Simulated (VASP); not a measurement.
# Cu2SO5 in VASP: single point with r2SCAN

Aim: the single point of Cu2SO5 with r2SCAN.

Program: VASP 6.6.1. These are calculated values, not measurements. Logs are shortened: lines on timing, memory, paths and dates and some standing lists are left out, and cuts for length are marked.

### Step 1. The cell of the first run

The cell holds a disordered packing, 16 atoms: a = 6.316 Å, b = 6.918 Å, c = 5.291 Å, α = 81.29°, β = 71.82°, γ = 79.35°.

### Step 2. Single point, r2SCAN

Input file POSCAR:

```
Cu2SO5
1.0
    6.2904390000      0.5668360000      0.0430690000
    0.6609950000      6.8689740000      0.4821810000
    1.5960060000      0.3002510000      5.0351000000
Cu S O
4 2 10
Direct
    0.4383760000      0.5013590000      0.7211980000
    0.8663840000      0.5614950000      0.1570030000
    0.5660540000      0.8444290000      0.8037670000
    0.2020300000      0.1621280000      0.9542170000
    0.9495950000      0.9204800000      0.8559150000
    0.2686940000      0.0331430000      0.4541370000
    0.6514960000      0.1733750000      0.7001970000
    0.1913240000      0.7521360000      0.0780910000
    0.8933120000      0.2103780000      0.3598860000
    0.5662020000      0.1041190000      0.0942770000
    0.3372510000      0.3609730000      0.1931890000
    0.9273790000      0.2504140000      0.7063280000
    0.4107520000      0.6115370000      0.2654740000
    0.1523780000      0.4282770000      0.5482540000
    0.8339800000      0.5412000000      0.6980590000
    0.5754800000      0.2739210000      0.3638050000
```

Input file INCAR.step1:

```
SYSTEM = Cu2SO5
PREC = Accurate
ENCUT = 520
ISMEAR = -1
SIGMA = 0.1
LREAL = Auto
LASPH = .True.
NELM = 60
NBANDS = 72
GGA = PE
ALGO = Normal
EDIFF = 1E-4
LWAVE = .True.
LCHARG = .False.
```

Input file INCAR.step2:

```
SYSTEM = Cu2SO5
PREC = Accurate
ENCUT = 520
EDIFF = 1E-6
ISMEAR = -1
SIGMA = 0.1
LREAL = Auto
LASPH = .True.
NELM = 60
ALGO = Normal
ISIF = 2
LWAVE = .False.
LCHARG = .False.
METAGGA = R2SCAN
LMIXTAU = .True.
NBANDS = 72
ISTART = 1
```

Input file KPOINTS:

```
Automatic mesh
0
Gamma
  3 3 4
  0.5 0.5 0.5
```

Potentials or basis: VASP PAW PBE potentials, release 64 (Cu, S, O).

The run is started by

```
> cat potpaw_PBE.64/Cu/POTCAR potpaw_PBE.64/S/POTCAR potpaw_PBE.64/O/POTCAR > POTCAR
> cp INCAR.step1 INCAR
> mpirun -np 1 vasp_std > vasp.out
> cp INCAR.step2 INCAR
> mpirun -np 1 vasp_std > vasp.out
```

OUTCAR:

```text
SYSTEM = Cu2SO5
   PREC = Accurate
   ENCUT = 520
   EDIFF = 1E-6
   ISMEAR = -1
   LREAL = Auto
   LASPH = .True.
   NELM = 60
   ISIF = 2
   METAGGA = R2SCAN
   ISTART = 1

 ion  position               nearest neighbor table
   1  0.438  0.501  0.721-   3 2.78
   2  0.866  0.561  0.157-   5 2.78
   3  0.566  0.844  0.804-   7 2.38   5 2.67   1 2.78
   4  0.202  0.162  0.954-   5 2.72
   5  0.950  0.920  0.856-   8 2.26  12 2.29   6 2.57   3 2.67   4 2.72   2 2.78
   6  0.269  0.033  0.454-  10 2.29   5 2.57
   7  0.651  0.173  0.700-  12 1.92   3 2.38
   8  0.191  0.752  0.078-   5 2.26
   9  0.893  0.210  0.360-
  10  0.566  0.104  0.094-   6 2.29
  11  0.337  0.361  0.193-  16 1.95  14 1.95
  12  0.927  0.250  0.706-   7 1.92  14 1.96   5 2.29
  13  0.411  0.612  0.265-
  14  0.152  0.428  0.548-  11 1.95  12 1.96
  15  0.834  0.541  0.698-
  16  0.575  0.274  0.364-  11 1.95

  LATTYP: Found a triclinic cell.
 ALAT       =     5.2905215079
 B/A-ratio  =     2.2174707890
 C/A-ratio  =     1.7914527143
 COS(alpha) =     0.0080157320
 COS(beta)  =     0.4608542158
 COS(gamma) =     0.8125851166

  Lattice vectors:

 A1 = (  -1.5960060000,  -0.3002510000,  -5.0351000000)
 A2 = (  -2.5310170000,   6.2684720000,  -9.5880190000)
 A3 = (   4.0334380000,  -6.6023890000,  -5.4742120000)

Analysis of symmetry for initial positions (statically):
=====================================================================
 Subroutine PRICEL returns:
 Original cell was already a primitive cell.

 Routine SETGRP: Setting up the symmetry group for a
 triclinic supercell.

 Subroutine GETGRP returns: Found  1 space group operations
 (whereof  1 operations were pure point group operations)
 out of a pool of  2 trial point group operations.

The static configuration has the point symmetry C_1 .

Analysis of symmetry for dynamics (positions and initial velocities):
=====================================================================
 Subroutine PRICEL returns:
 Original cell was already a primitive cell.

 Routine SETGRP: Setting up the symmetry group for a
 triclinic supercell.

 Subroutine GETGRP returns: Found  1 space group operations
 (whereof  1 operations were pure point group operations)
 out of a pool of  2 trial point group operations.

The dynamic configuration has the point symmetry C_1 .

 Subroutine INISYM returns: Found  1 space group operations
 (whereof  1 operations are pure point group operations),
 and found     1 'primitive' translations

----------------------------------------------------------------------------------------

                                     Primitive cell

  volume of cell :     214.7363

  direct lattice vectors                    reciprocal lattice vectors
     6.290439000  0.566836000  0.043069000     0.160388317 -0.011915135 -0.050128733
     0.660995000  6.868974000  0.482181000    -0.013230852  0.147177022 -0.004582536
     1.596006000  0.300251000  5.035100000    -0.000104883 -0.013992332  0.199473418

  length of vectors
     6.316073211  6.917529669  5.290521508     0.168461487  0.147841574  0.199963599

  position of ions in fractional coordinates (direct lattice)
     0.438376000  0.501359000  0.721198000
     0.866384000  0.561495000  0.157003000
     0.566054000  0.844429000  0.803767000
     0.202030000  0.162128000  0.954217000
     0.949595000  0.920480000  0.855915000
     0.268694000  0.033143000  0.454137000
[... 8 lines left out ...]
     0.833980000  0.541200000  0.698059000
     0.575480000  0.273921000  0.363805000

  ion indices of the primitive-cell ions
   primitive index   ion index
                 1           1
                 2           2
                 3           3
                 4           4
                 5           5
                 6           6
[... 8 lines left out ...]
                15          15
                16          16

----------------------------------------------------------------------------------------

 KPOINTS: Automatic mesh

Automatic generation of k-mesh.
 Grid dimensions read from file:
 generate k-points for:    3    3    4

 Generating k-lattice:

  Cartesian coordinates                     Fractional coordinates (reciprocal lattice)
     0.053462772 -0.003971712 -0.016709578     0.333333333  0.000000000  0.000000000
    -0.004410284  0.049059007 -0.001527512    -0.000000000  0.333333333 -0.000000000
    -0.000026221 -0.003498083  0.049868354     0.000000000 -0.000000000  0.250000000

  Length of vectors
     0.056153829  0.049280525  0.049990900

  Shift w.r.t. Gamma in fractional coordinates (k-lattice)
     0.500000000  0.500000000  0.500000000

 Subroutine IBZKPT returns following result:
 ===========================================

 Found     18 irreducible k-points:

 Following reciprocal coordinates:
            Coordinates               Weight
  0.166667  0.166667  0.125000      2.000000
  0.500000  0.166667  0.125000      2.000000
 -0.166667  0.166667  0.125000      2.000000
  0.166667  0.500000  0.125000      2.000000
  0.500000  0.500000  0.125000      2.000000
 -0.166667  0.500000  0.125000      2.000000
[... 10 lines left out ...]
  0.500000 -0.166667  0.375000      2.000000
 -0.166667 -0.166667  0.375000      2.000000
   k-points           NKPTS =     18   k-points in BZ     NKDIM =     18   number of bands    NBANDS=     72
   number of dos      NEDOS =    301   number of ions     NIONS =     16
   total plane-waves  NPLWV = 103680
   dimension x,y,z NGX =    48 NGY =   54 NGZ =   40
   dimension x,y,z NGXF=    96 NGYF=  108 NGZF=   80
   ions per type =               4   2  10
   NGX,Y,Z   is equivalent  to a cutoff of  12.63, 12.98, 12.57 a.u.
   NGXF,Y,Z  is equivalent  to a cutoff of  25.27, 25.96, 25.14 a.u.
 SYSTEM =  Cu2SO5
   PREC   = accura    normal or accurate (medium, high low for compatibility)
   ISTART =      1    job   : 0-new  1-cont  2-samecut
   ICHARG =      0    charge: 1-file 2-atom 10-const
   ISPIN  =      1    spin polarized calculation?
   LNONCOLLINEAR =      F non collinear calculations
   LSORBIT =      F    spin-orbit coupling
   LASPH  =      T    aspherical Exc in radial PAW
   ENCUT  =  520.0 eV  38.22 Ry    6.18 a.u.  11.74 12.86  9.84*2*pi/ulx,y,z
   NELM   =     60;   NELMIN=  2; NELMDL=  0     # of ELM steps
   EDIFF  = 0.1E-05   stopping-criterion for ELM
   LREAL  =      T    real-space projection
   EDIFFG = 0.1E-04   stopping-criterion for IOM
   NSW    =      0    number of steps for IOM
   IBRION =     -1    ionic relax: 0-MD 1-quasi-New 2-CG
   NFREE  =      0    steps in history (QN), initial steepest desc. (CG)
   ISIF   =      2    stress and relaxation
   ISYM   =      2    0-nonsym 1-usesym 2-fastsym
   POTIM  = 0.5000    time-step for ionic-motion
   TEBEG  =    0.0;   TEEND  =   0.0 temperature during run
   PSTRESS=    0.0 pullay stress
   NELECT =     116.0000    total number of electrons
   NUPDOWN=      -1.0000    fix difference up-down
   EMIN   =  10.00;   EMAX   =-10.00  energy-range for DOS
   EFERMI =   0.00;   METHOD = LEGACY
   ISMEAR =    -1;   SIGMA  =   0.10  broadening in eV -4-tet -1-fermi 0-gaus
   EFERMI_NEDOS =   21; number of points for ismear=-14 and -15
   IALGO  =     38    algorithm
   IMIX   =      4    mixing-type and parameters
     AMIX     =   0.40;   BMIX     =  1.00
     AMIX_MAG =   1.60;   BMIX_MAG =  1.00
  volume/ion in A,a.u.               =      13.42        90.57
  Fermi-wavevector in a.u.,A,eV,Ry     =   1.333293  2.519559 24.186679  1.777671
  Thomas-Fermi vector in A             =   2.462163
   LORBIT       =      0    0 simple, 1 ext, 2 COOP (PROOUT), +10 PAW based schemes
   METAGGA = R2SCAN    functional components
   LHFCALC =     F    Hartree Fock is set to
   AEXX    =    0.0000 exact exchange contribution
   IVDW    =     0    specifies the selected vdW correction
   LEPSILON=     F    determine dielectric tensor
   LRPA    =     F    only Hartree local field effects (RPA)
 non-spin polarized calculation
  energy-cutoff  :      520.00
  volume of cell :      214.74
 maximum number of plane-waves:      5800
 NGX is ok and might be reduce to    48

 number of electron     115.9999995 magnetization

 Free energy of the ion-electron system (eV)
  ---------------------------------------------------
  ext. energy  EPLUGINS =         0.00000000
  ---------------------------------------------------
  free energy    TOTEN  =       -97.57601479 eV

  energy without entropy =      -97.18145691  energy(sigma->0) =      -97.37873585

 E-fermi :   1.7974     XC(G=0): -10.6699

 val. band max:        1.7685009226   @ k =  -0.1667   0.5000   0.3750
 cond. band min:       1.8255458421   @ k =  -0.1667   0.1667   0.1250
 fundamental gap:      0.0570449196
 Fermi energy:         1.7973538257

 k-point     1 :       0.1667    0.1667    0.1250
  band No.  band energies     occupation
      1     -19.7365      2.00000
      2     -18.5704      2.00000
      3     -17.9334      2.00000
      4     -16.8384      2.00000
      5     -16.5384      2.00000
      6     -16.0514      2.00000
[... 62 lines left out ...]
     69       4.4830      0.00000
     70       5.6742      0.00000

 k-point     2 :       0.5000    0.1667    0.1250
  band No.  band energies     occupation
      1     -19.5375      2.00000
      2     -19.0707      2.00000
      3     -17.3599      2.00000
      4     -17.0237      2.00000
      5     -16.4762      2.00000
      6     -16.3625      2.00000
[... 62 lines left out ...]
     69       4.9914      0.00000
     70       5.2683      0.00000

 k-point     3 :      -0.1667    0.1667    0.1250
  band No.  band energies     occupation
      1     -19.6966      2.00000
      2     -18.7268      2.00000
      3     -17.7655      2.00000
      4     -16.8950      2.00000
      5     -16.5065      2.00000
      6     -16.1101      2.00000
[... 1084 lines left out ...]
     69       5.0457      0.00000
     70       5.7658      0.00000

 k-point    18 :      -0.1667   -0.1667    0.3750
  band No.  band energies     occupation
      1     -19.5329      2.00000
      2     -18.8577      2.00000
      3     -17.8131      2.00000
      4     -17.1242      2.00000
      5     -16.4133      2.00000
      6     -16.1219      2.00000
[... 62 lines left out ...]
     69       5.1368      0.00000
     70       5.7501      0.00000
 [bands above 70 left out]

------------------------ aborting loop because EDIFF is reached ----------------------------------------

  FORCE on cell =-STRESS in cart. coord.  units (eV):
  Direction    XX          YY          ZZ          XY          YZ          ZX
  --------------------------------------------------------------------------------------
  -------------------------------------------------------------------------------------
  Total      -24.1425909    -14.6935292    -21.8570443     -2.7033762      2.3614250     -0.9940877
  in kB     -180.1312104   -109.6304541   -163.0784307    -20.1702639     17.6189189     -7.4170255
  external PRESSURE =    -150.9466984 kB  Pullay stress =       0.0000000 kB

 VOLUME and BASIS-vectors are now :
 -----------------------------------------------------------------------------
  energy-cutoff  :      520.00
  volume of cell :      214.74
      direct lattice vectors                 reciprocal lattice vectors
     6.290439000  0.566836000  0.043069000     0.160388317 -0.011915135 -0.050128733
     0.660995000  6.868974000  0.482181000    -0.013230852  0.147177022 -0.004582536
     1.596006000  0.300251000  5.035100000    -0.000104883 -0.013992332  0.199473418

 POSITION                                       TOTAL-FORCE (eV/Angst)
 -----------------------------------------------------------------------------------
      4.24001      3.90885      3.89193        -0.135942     -0.467323     -0.428400
      6.07166      4.39513      1.09858         0.087290     -0.189080     -0.241211
      5.40171      6.36255      4.47859         0.338410      0.055308      0.547803
      2.90096      1.51468      4.89145        -0.486447     -0.065261      0.469081
      7.94785      7.11801      4.79435         1.412011     -0.372473     -0.019281
      2.43692      0.51632      2.31418        -0.077682     -1.269986      0.424852
[... 8 lines left out ...]
      6.71794      4.39981      3.81167        -0.560088      0.600489      0.710281
      4.38172      2.31699      1.98866         1.978836     -0.315140     -0.166953
 -----------------------------------------------------------------------------------
    total drift:                               -0.020945     -0.020493     -0.000886

  FREE ENERGIE OF THE ION-ELECTRON SYSTEM (eV)
  ---------------------------------------------------
  free  energy   TOTEN  =       -97.5760147870 eV

  energy  without entropy=      -97.1814569131  energy(sigma->0) =      -97.37873585
```

It took 36 min on 1 thread of AMD EPYC 7R13 (Zen 3), shared host; peak memory 0.4 GiB.

What came out:

* Free energy: -97.5760 eV
* Pressure: -15.1 GPa
* Largest force: 2.429 eV/Å
* Band gap on the k mesh: zero (bands 58 and 59 overlap by 0.01 eV)

Forces on the atoms (eV/Å):
```
Cu  -0.136 -0.467 -0.428
Cu   0.087 -0.189 -0.241
Cu   0.338  0.055  0.548
Cu  -0.486 -0.065  0.469
S    1.412 -0.372 -0.019
S   -0.078 -1.270  0.425
O   -1.183 -0.254  0.642
O   -0.194  0.254 -1.355
O   -1.405  0.943 -1.743
O   -0.631 -0.767 -0.199
O    0.455  0.797  0.617
O    1.401  0.455  0.315
O   -0.157  0.315 -0.544
O   -0.842  0.280  0.972
O   -0.560  0.600  0.710
O    1.979 -0.315 -0.167
```

Levels at points of the mesh, in eV from the Fermi level:
| k point | band 55 | band 56 | band 57 | band 58 | band 59 | band 60 | band 61 | band 62 |
| --- | --- | --- | --- | --- | --- | --- | --- | --- |
| (0.17, 0.17, 0.12) | -0.52 | -0.33 | -0.27 | -0.13 | 0.10 | 0.36 | 0.56 | 0.67 |

Caveat: the PAW data sets were made with another functional, which shifts forces and pressure a little; semilocal functionals often make such compounds metallic where correlation or magnetic order opens a gap, which also shifts bond lengths. With open d or f shells a metallic result of r2SCAN can be an artefact of self-interaction; +U or a hybrid may open a gap.

The gap in the log of VASP goes by the Fermi energy; the results here count the filled bands.